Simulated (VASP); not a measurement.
Input of a VASP 6.6.1 run:

The input INCAR:

```
SYSTEM = C
PREC = Accurate
ENCUT = 1000
EDIFF = 1E-6
ISMEAR = 0
SIGMA = 0.05
LREAL = Auto
LASPH = .TRUE.
NELM = 120
ALGO = Normal
ISIF = 2
LWAVE = .FALSE.
LCHARG = .FALSE.
GGA = PS
NBANDS = 43
GGA_COMPAT = .FALSE.
```

KPOINTS

```
Automatic mesh
0
G
  6 6 6
  0 0 0
```

The input POSCAR:

```
C
1.0
    0.0000000000      3.5537981836     -3.5537981836
   -3.5537981836      0.0000000000     -3.5537981836
   -3.5537981836      3.5537981836      0.0000000000
C
15
Direct
    0.2500000000      0.7500000000      0.2500000000
    0.7500000000      0.2500000000      0.2500000000
    0.2500000000      0.2500000000      0.2500000000
    0.7500000000      0.7500000000      0.7500000000
    0.2500000000      0.7500000000      0.7500000000
    0.7500000000      0.2500000000      0.7500000000
    0.2500000000      0.2500000000      0.7500000000
    0.8750000000      0.3750000000      0.3750000000
    0.3750000000      0.3750000000      0.3750000000
    0.9152068137      0.9152068137      0.2945863725
    0.3750000000      0.8750000000      0.3750000000
    0.8750000000      0.3750000000      0.8750000000
    0.3750000000      0.3750000000      0.8750000000
    0.8750000000      0.8750000000      0.8750000000
    0.3750000000      0.8750000000      0.8750000000
```

Potentials or basis: VASP PAW PBE potentials, release 64 (C_h).

Run with:

```console
$ cat potpaw_PBE.64/C_h/POTCAR > POTCAR
$ mpirun -np 1 vasp_std > vasp.out
```

Question: Estimate the pressure.

Answer: -1.9 GPa.

Question: Estimate the band gap on the k mesh.

Answer: Zero (bands 30 and 31 overlap by 1.67 eV).

Question: Estimate the largest force.

Answer: 8.112 eV/Å.

Stress tensor (GPa, compression positive):
```
-6.51  5.70 -0.59
 5.70 -6.51  0.59
-0.59  0.59  7.36
```

Caveat: the cell differs from its parent crystal (atoms taken out, atom 10 moved 0.000 of the way to it and -0.350 Å across, host rigid); the PAW data sets were made with another functional, which shifts forces and pressure a little.

The PBEsol single point behind this (15 atoms in its input) needed 16 min on one MPI rank of Intel Xeon Platinum 8488C (Sapphire Rapids). The machine was shared, so the time is rough.
